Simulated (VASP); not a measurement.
Input of a VASP 6.6.1 run:

The input INCAR:

```
PREC = Accurate ; ENCUT = 520
EDIFF = 1E-8 ; ISMEAR = -1
SIGMA = 0.01 ; LREAL = Auto
LASPH = T ; NELM = 60
ALGO = Normal ; ISIF = 2
LWAVE = F ; LCHARG = F
GGA = PE ; LEFG = T
NELECT = 476.0 ; NBANDS = 269
LUSENCCL = F
```

KPOINTS

```
regular mesh
0
Gamma
  2 2 2
```

The input POSCAR:

```
Cd26Te27
1.0
    0.0000000000      9.6150000000      9.6150000000
    9.6150000000      0.0000000000      9.6150000000
    9.6150000000      9.6150000000      0.0000000000
Cd Te
26 27
Direct
    0.0000000000      0.0000000000      0.3333333333
    0.0000000000      0.0000000000      0.6666666667
    0.0000000000      0.3333333333      0.0000000000
    0.0000000000      0.3333333333      0.3333333333
    0.0000000000      0.3333333333      0.6666666667
    0.0000000000      0.6666666667      0.0000000000
    0.0000000000      0.6666666667      0.3333333333
    0.0000000000      0.6666666667      0.6666666667
    0.3333333333      0.0000000000      0.0000000000
    0.3333333333      0.0000000000      0.3333333333
    0.3333333333      0.0000000000      0.6666666667
    0.3333333333      0.3333333333      0.0000000000
    0.3333333333      0.3333333333      0.3333333333
    0.3333333333      0.3333333333      0.6666666667
    0.3333333333      0.6666666667      0.0000000000
    0.3333333333      0.6666666667      0.3333333333
    0.3333333333      0.6666666667      0.6666666667
    0.6666666667      0.0000000000      0.0000000000
    0.6666666667      0.0000000000      0.3333333333
    0.6666666667      0.0000000000      0.6666666667
    0.6666666667      0.3333333333      0.0000000000
    0.6666666667      0.3333333333      0.3333333333
    0.6666666667      0.3333333333      0.6666666667
    0.6666666667      0.6666666667      0.0000000000
    0.6666666667      0.6666666667      0.3333333333
    0.6666666667      0.6666666667      0.6666666667
    0.0833333333      0.0833333333      0.0833333333
    0.0833333333      0.0833333333      0.4166666667
    0.0833333333      0.0833333333      0.7500000000
    0.0833333333      0.4166666667      0.0833333333
    0.0833333333      0.4166666667      0.4166666667
    0.0833333333      0.4166666667      0.7500000000
    0.0833333333      0.7500000000      0.0833333333
    0.0833333333      0.7500000000      0.4166666667
    0.0833333333      0.7500000000      0.7500000000
    0.4166666667      0.0833333333      0.0833333333
    0.4166666667      0.0833333333      0.4166666667
    0.4166666667      0.0833333333      0.7500000000
    0.4166666667      0.4166666667      0.0833333333
    0.4166666667      0.4166666667      0.4166666667
    0.4166666667      0.4166666667      0.7500000000
    0.4166666667      0.7500000000      0.0833333333
    0.4166666667      0.7500000000      0.4166666667
    0.4166666667      0.7500000000      0.7500000000
    0.7500000000      0.0833333333      0.0833333333
    0.7500000000      0.0833333333      0.4166666667
    0.7500000000      0.0833333333      0.7500000000
    0.7500000000      0.4166666667      0.0833333333
    0.7500000000      0.4166666667      0.4166666667
    0.7500000000      0.4166666667      0.7500000000
    0.7500000000      0.7500000000      0.0833333333
    0.7500000000      0.7500000000      0.4166666667
    0.7500000000      0.7500000000      0.7500000000
```

Potentials or basis: VASP PAW PBE potentials, release 64 (Cd, Te).

Run with:

```console
$ cat potpaw_PBE.64/Cd/POTCAR potpaw_PBE.64/Te/POTCAR > POTCAR
$ mpirun -np 1 vasp_std > vasp.out
```

(1) Estimate the largest force.

## Answers

(1) 0.618 eV/Å.

Caveat: the cell carries a net charge on a neutralising background, which shifts energy and pressure; the cell differs from its parent crystal (atoms taken out); without QUAD_EFG the Cq values of the log hold for a quadrupole moment of 1 mb, not for the nuclei.

Timing: the VASP run behind this (53 atoms in its input) needed 3.3 min of wall time on one NVIDIA H100 GPU, with one MPI rank of Intel Xeon 8481C. The host was shared, so the time is rough.
